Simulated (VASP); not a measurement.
Write the native input for VASP 6.6.1 that does the following.

```yaml
Task: single point
Functional: PBE
Potentials_or_basis: VASP PAW PBE potentials, release 64 (Tm_3, Cd, Br), 4f in core
Cutoff: 500 eV
k_mesh: 4 × 4 × 2
Occupations: gaussian, width 0.1 eV
Spin: no spin polarisation
Dipole_correction: no
Mended: yes
Further_INCAR_settings: ALGO = Normal; EDIFF = 1e-06; NBANDS = 37
```

The structure of TmCdBr lies in POSCAR:

```
TmCdBr
1.0
    4.8405501044      0.0000000000      0.0000000000
    0.0000000000      4.8405501044      0.0000000000
    0.0000000000      0.0000000000      7.3770563755
Tm Cd Br
2 2 2
Direct
    0.5000000000      0.5000000000      0.0000000000
    0.0000000000      0.0000000000      0.0000000000
    0.0000000000      0.5000000000      0.2837726953
    0.5000000000      0.0000000000      0.7162273047
    0.0000000000      0.5000000000      0.7118024697
    0.5000000000      0.0000000000      0.2881975303
```

The cell was built from a structure type or drawn by symmetry, and may not be a known phase.

The input as run:

INCAR

```
SYSTEM = TmCdBr
ALGO = Normal ; EDIFF = 1E-6
ENCUT = 500 ; GGA = PE
GGA_COMPAT = .FALSE. ; ISIF = 2
ISMEAR = 0 ; LASPH = .TRUE.
LCHARG = .FALSE. ; LMAXMIX = 6
LREAL = .FALSE. ; LWAVE = .FALSE.
NBANDS = 37 ; NELM = 200
PREC = Accurate ; SIGMA = 0.1
```

KPOINTS

```
k-points
0
G
  4 4 2
  0 0 0
```

Potentials or basis: VASP PAW PBE potentials, release 64 (Tm_3, Cd, Br), 4f in core.

Command:

```sh
$ cat potpaw_PBE.64/Tm_3/POTCAR potpaw_PBE.64/Cd/POTCAR potpaw_PBE.64/Br/POTCAR > POTCAR
$ mpirun -np 1 vasp_std > vasp.out
```

It gave:

```yaml
Pressure: 0.3 GPa
Largest_force: 0.056 eV/Å
Band_gap_on_the_k_mesh: zero (bands 28 and 29 overlap by 0.36 eV)
```

Caveat: the k points lie up to 0.43 Å⁻¹ apart; spin-orbit coupling is left out, which moves the levels of the heavy elements; the 4f electrons are frozen in the core, so they carry no moment and show no levels; the run has no spin polarisation.

Run time: 63 s on 1 thread of Intel(R) Xeon(R) Platinum 8259CL CPU @ 2.50GHz (Skylake/Cascade Lake), on a shared host, peak memory 0.28 GiB.
